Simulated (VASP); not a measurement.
RaS, 2 atoms in the cell. It takes space group Pm-3m (No. 221, cubic). Conventional cell: a = 3.946 Å, b = 3.946 Å, c = 3.946 Å, α = 90.00°, β = 90.00°, γ = 90.00°. Ra (site symmetry m-3m) has 8 S at 3.42 Å and 6 Ra at 3.95 Å within 4.5 Å. Within 4.5 Å of S (site symmetry m-3m) lie 8 Ra at 3.42 Å and 6 S at 3.95 Å. 

- Program: VASP 6.6.1
- Task: single point
- Functional: PBE
- Potentials or basis: VASP PAW PBE potentials, release 64 (Ra_sv, S)
- Cutoff: 500 eV
- k mesh: 6 × 6 × 6
- Occupations: gaussian, width 0.05 eV
- Spin: no spin polarisation
- Dipole correction: no
- Further INCAR settings: ALGO = Normal; EDIFF = 1e-06; NBANDS = 15

Potentials or basis: VASP PAW PBE potentials, release 64 (Ra_sv, S).

Run with:

```sh
$ cat potpaw_PBE.64/Ra_sv/POTCAR potpaw_PBE.64/S/POTCAR > POTCAR
$ mpirun -np 1 vasp_std > vasp.out
```

Hardware: 1 thread of Intel(R) Xeon(R) Platinum 8488C (Sapphire Rapids), with other jobs on the host.

Estimate the wall time of this run.

Wall time 18 s on 1 thread of Intel(R) Xeon(R) Platinum 8488C (Sapphire Rapids), on a shared host, peak memory 0.19 GiB. Counts: scf iterations 14, k points 20.
